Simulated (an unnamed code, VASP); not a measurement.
W: VASP beside the unnamed code

Contents of INCAR:

```
SYSTEM = W
ALGO = Fast
EDIFF = 1E-7
ENCUT = 520
GGA = CA
ISIF = 2
ISMEAR = 0
LASPH = .True.
LCHARG = .False.
LREAL = .False.
LWAVE = .False.
NBANDS = 13
NELM = 80
PREC = Accurate
SIGMA = 0.15
```

KPOINTS

```
k-points
0
Gamma
  20 20 20
  0 0 0
```

File POSCAR:

```
W
1.0
   -1.4478064472      1.5210356913      1.5210356913
    1.5210356913     -1.4478064472      1.5210356913
    1.5210356913      1.5210356913     -1.4478064472
W
1
Direct
    0.0000000000      0.0000000000      0.0000000000
```

Input for the unnamed code:

```yaml
crystal:
  lattice:
    - [-1.4478064472, 1.5210356913, 1.5210356913]
    - [1.5210356913, -1.4478064472, 1.5210356913]
    - [1.5210356913, 1.5210356913, -1.4478064472]
  atoms:
    - { symbol: W, position: [0.0, 0.0, 0.0] }
basis:
  ecutwfc: 420
kpoints:
  mp_grid: { grid: [20, 20, 20] }
hamiltonian:
  xc: lda
  pseudopotentials: { kind: paw, paw: { folder: soft_1 } }
scf:
  occupations: { method: gaussian, width: 0.15 }
output:
  forces: true
  stress: true
  eigenvalues: true
```

Change from the starting cell: equal engineering shear yz, xz and xy +0.0467, equal normal strain along x, y and z -0.0300.

Alike in both runs: task single point; functional LDA; k mesh 20 × 20 × 20; occupations gaussian, width 0.15 eV; no spin polarisation.

|  | VASP | unnamed code |
| --- | --- | --- |
| version | VASP 6.6.1 | unnamed code |
| potentials or method | VASP PAW LDA potentials, release 64 (W_sv), cutoff 520 eV | scalar-relativistic, plane waves, PAW |
| valence electrons in the cell | 14 | 14 |

The unnamed code gave:

- gap on the k mesh at the Fermi level (eV): none
- pressure (GPa): 39.0
- traceless stress, the component that is largest in VASP (GPa): -8.40

Question: What did VASP give for the same quantities?

Answer: gap on the k mesh at the Fermi level (eV): none; pressure (GPa): 41.9; traceless stress, the component that is largest in VASP (GPa): -8.60.

LDA's correlation is that of Perdew and Zunger in VASP and of Perdew and Wang (1992) in the unnamed code. A gap of «none» marks a metal or a gap that the smearing closes. Both programs put the cell under a high pressure, so it lies far from rest at this level.

Neither program's run includes spin-orbit coupling.

Run times:

- unnamed code: 8 s of wall time on 1 thread of an Arm Neoverse V1, started by `dft run input.yaml --threads 1 --pin off --max-ram 2048MiB --backend cpu --events-out ev --progress --plain --runs-dir out`.

Each time is that of a single run on a shared host, so it is rough. A run may also have computed things that aren't shown. The unnamed code was a development build. These times show the scale of the cost.
